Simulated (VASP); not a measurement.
## SbAs4Au: single point with PBE

SbAs4Au:

```xyz
6
Lattice="0.0000 3.9784 3.9784 3.9784 0.0000 3.9784 3.9784 3.9784 0.0000" Properties=species:S:1:pos:R:3 pbc="T T T"
Sb    0.0000    0.0000    0.0000
As    2.9889    4.9679    4.9679
As    2.9889    2.9889    2.9889
As    4.9679    2.9889    4.9679
As    4.9679    4.9679    2.9889
Au    5.9676    5.9676    5.9676
```

The cell was generated, and may not be a known phase.

```json
{
 "Program": "VASP 6.6.1",
 "Task": "single point",
 "Functional": "PBE",
 "Potentials or basis": "VASP PAW PBE potentials, release 64 (Sb, As, Au)",
 "Cutoff": "500 eV",
 "k mesh": "4 × 4 × 4",
 "Occupations": "gaussian, width 0.1 eV",
 "Spin": "no spin polarisation"
}
```

```json
{"Pressure": "0.0 GPa", "Largest force": "0.009 eV/Å", "Band gap on the k mesh": "zero (bands 18 and 19 overlap by 1.57 eV)"}
```

Forces on the atoms (eV/Å):
```
Sb   0.000  0.000  0.000
As   0.005 -0.005 -0.005
As   0.005  0.005  0.005
As  -0.005  0.005 -0.005
As  -0.005 -0.005  0.005
Au   0.000  0.000  0.000
```

Levels at points of the mesh, in eV from the Fermi level:
| k point | band 16 | band 17 | band 18 | band 19 | band 20 | band 21 |
| --- | --- | --- | --- | --- | --- | --- |
| (0.00, 0.00, 0.00) | -1.47 | -1.14 | -0.97 | -0.97 | -0.97 | 3.55 |
| (0.50, 0.00, 0.00) | -1.32 | -1.28 | -0.68 | -0.68 | 0.58 | 1.34 |
| (0.50, 0.50, 0.00) | -0.93 | -0.85 | -0.85 | -0.20 | 0.27 | 0.77 |

Wall time 31 s on 1 thread of Intel Xeon 8481C (shared host), peak memory 0.26 GiB.

Caveat: spin-orbit coupling is left out, which moves the levels of the heavy elements.
